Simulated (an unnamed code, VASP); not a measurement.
B3H12N: VASP beside the unnamed code

```
B H N
1.0
     3.57650   -4.13240    0.00000
     3.57650    4.13240    0.00000
     0.00000    0.00000    8.38950
B H N
6 24 2
Cartesian
  3.5765 3.1891 6.2921
  3.5765 -3.1891 2.0974
  3.5765 1.6587 5.3948
  3.5765 -1.6587 1.2000
  3.5765 -1.6587 2.9947
  3.5765 1.6587 7.1895
  2.5522 1.1666 4.9695
  4.6008 -1.1666 0.7748
  2.5522 -1.1666 3.4200
  4.6008 1.1666 7.6147
  4.6008 -1.1666 3.4200
  2.5522 1.1666 7.6147
  4.6008 1.1666 4.9695
  2.5522 -1.1666 0.7748
  3.5765 2.8148 4.8781
  3.5765 -2.8148 0.6833
  3.5765 -2.8148 3.5114
  3.5765 2.8148 7.7062
  6.1341 -0.2944 6.2921
  1.0189 0.2944 2.0974
  6.1341 0.2944 2.0974
  1.0189 -0.2944 6.2921
  4.4175 -2.2499 6.2921
  2.7355 2.2499 2.0974
  4.4175 2.2499 2.0974
  2.7355 -2.2499 6.2921
  3.5765 -1.0645 5.4429
  3.5765 1.0645 1.2482
  3.5765 1.0645 2.9466
  3.5765 -1.0645 7.1413
  3.5765 -1.6516 6.2921
  3.5765 1.6516 2.0974
```

Alike in both runs: task electric field gradients; functional r2SCAN; k mesh 6 × 6 × 4; occupations fermi-dirac, width 0.05 eV; no spin polarisation.

|  | VASP | unnamed code |
| --- | --- | --- |
| version | VASP 6.6.1 | unnamed code |
| potentials or method | VASP PAW PBE potentials, release 64 (B, H, N) | plane-wave PAW, scalar-relativistic |
| plane-wave cutoff (eV) | 520 | 500 |
| valence electrons in the cell | 52 | 52 |

|  | VASP | unnamed code | unnamed code less VASP |
| --- | --- | --- | --- |
| gap on the k mesh at the Fermi level (eV) | 5.89 | 5.88 | -0.011 |
| pressure (GPa) | -1.4 | -1.3 | +0.04 |
| traceless stress, the component that is largest in VASP (GPa) | -0.64 | -0.66 | -0.019 |
| rms of the force components (eV/Å) | 0.094 | 0.115 | +0.0207 |
| size of Vzz on the site where it differs most (V/Å²) | 25.6 | 22.1 | -3.52 |

VASP's potentials were made for PBE, not for r2SCAN. Atom by atom the forces differ by 0.022 eV/Å (rms over components).

Run times:

- unnamed code: 44 s of wall time on 1 thread of an Intel Xeon 6975P-C (Granite Rapids), started by `dft run input.yaml --threads 1 --pin off --max-ram 2560MiB --backend cpu --events-out ev --progress --plain --runs-dir out`.

Each run was timed once on a host shared with other jobs, which can slow it. A run may also have computed things that aren't shown. The unnamed code was a development build. These times show the scale of the cost.
